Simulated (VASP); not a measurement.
Input of a VASP 6.6.1 run:

File INCAR:

```
SYSTEM = CdO
ALGO = Normal
EDIFF = 1E-6
ENCUT = 700
GGA = PE
GGA_COMPAT = .False.
ISIF = 2
ISMEAR = -1
IVDW = 12
LASPH = .True.
LCHARG = .True.
LELF = .True.
LREAL = .False.
LVHAR = .True.
LWAVE = .False.
NBANDS = 20
NELM = 120
PREC = Accurate
SIGMA = 0.05
```

File KPOINTS:

```
k-points
0
Gamma
  10 10 10
  0 0 0
```

File POSCAR:

```
CdO
1.0
    0.0000000000      2.3804180193      2.3804180193
    2.3804180193      0.0000000000      2.3804180193
    2.3804180193      2.3804180193      0.0000000000
Cd O
1 1
Direct
    0.0000000000      0.0000000000      0.0000000000
    0.5000000000      0.5000000000      0.5000000000
```

Potentials or basis: VASP PAW PBE potentials, release 64 (Cd_sv_GW, O).

Launch:

```sh
$ cat potpaw_PBE.64/Cd_sv_GW/POTCAR potpaw_PBE.64/O/POTCAR > POTCAR
$ mpirun -np 1 vasp_std > vasp.out
```

Q: Predict the dispersion energy per atom.

A: -0.283 eV.

Q: Predict the pressure.

A: -3.0 GPa.

Q: Predict the band gap on the k mesh.

A: Zero (bands 13 and 14 overlap by 0.48 eV).

Caveat: semilocal functionals underestimate gaps, and a narrow one can read as zero.

Timing: the PBE+D3(BJ) single point behind this (2 atoms in its input) took 57 s on one MPI rank of Intel Xeon Platinum 8259CL (Skylake/Cascade Lake). The host was shared, so the time is rough.
